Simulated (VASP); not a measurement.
A run of VASP 6.6.1 is set up as follows.

INCAR

```
PREC = Accurate ; ENCUT = 750
EDIFF = 1E-6 ; ISMEAR = 0
SIGMA = 0.1 ; LREAL = False
LASPH = True ; NELM = 120
ALGO = Normal ; ISIF = 2
LWAVE = False ; LCHARG = False
GGA = PS ; NBANDS = 8
GGA_COMPAT = False
```

The input KPOINTS:

```
regular mesh
0
Gamma
  18 18 18
```

The input POSCAR:

```
Li
1.0
   -1.6550411820      1.6550411820      1.6550411820
    1.6550411820     -1.6550411820      1.6550411820
    1.6550411820      1.6550411820     -1.6550411820
Li
1
Direct
    0.0000000000      0.0000000000      0.0000000000
```

Potentials or basis: VASP PAW PBE potentials, release 64 (Li_sv).

Launch:

```console
$ cat potpaw_PBE.64/Li_sv/POTCAR > POTCAR
$ mpirun -np 1 vasp_std > vasp.out
```

(1) What does it give for the pressure?

(2) What does it give for the band gap on the k mesh?

Answers

(1) 1.7 GPa.

(2) zero (an odd number of electrons rules out a gap without spin polarisation).

Caveat: the PAW data sets were made with another functional, which shifts forces and pressure a little.

Timing: the PBEsol single point behind this needed 23 s on one MPI rank of Intel Xeon (Emerald Rapids). The host was shared, so the time is rough.
